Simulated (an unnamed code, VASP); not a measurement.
## Mg in VASP and in the unnamed code

```
Mg
1.0
     0.00000    2.26112    2.26112
     2.26112    0.00000    2.26112
     2.26112    2.26112    0.00000
Mg
1
Direct
  0.00000 0.00000 0.00000
```

Alike in both runs: functional PBE; k mesh 22 × 22 × 22; occupations gaussian, width 0.1 eV; no spin polarisation.

The unnamed code relaxed the structure, and its values are those at the end. VASP's run is a single point on that final structure, the one shown.

|  | VASP | unnamed code |
| --- | --- | --- |
| version | VASP 6.6.1 | unnamed code |
| potentials or method | VASP PAW PBE potentials, release 64 (Mg) | scalar-relativistic, plane waves, PAW |
| plane-wave cutoff (eV) | 600 | 420 |
| valence electrons in the cell | 2 | 10 |

The unnamed code gave:

| Item | Value |
| --- | --- |
| gap on the k mesh at the Fermi level (eV) | none |
| pressure (GPa) | 0.0 |

Problem. Estimate VASP's values.

Solution. gap on the k mesh at the Fermi level (eV): none; pressure (GPa): -0.1.

A gap of «none» marks a metal or a gap that the smearing closes. The functional is the same, so the differences come from potentials, cutoffs and numerics. VASP's potentials hold 2 valence electrons a cell and the unnamed code's 10, so a difference there can come from the potentials and not from the codes.
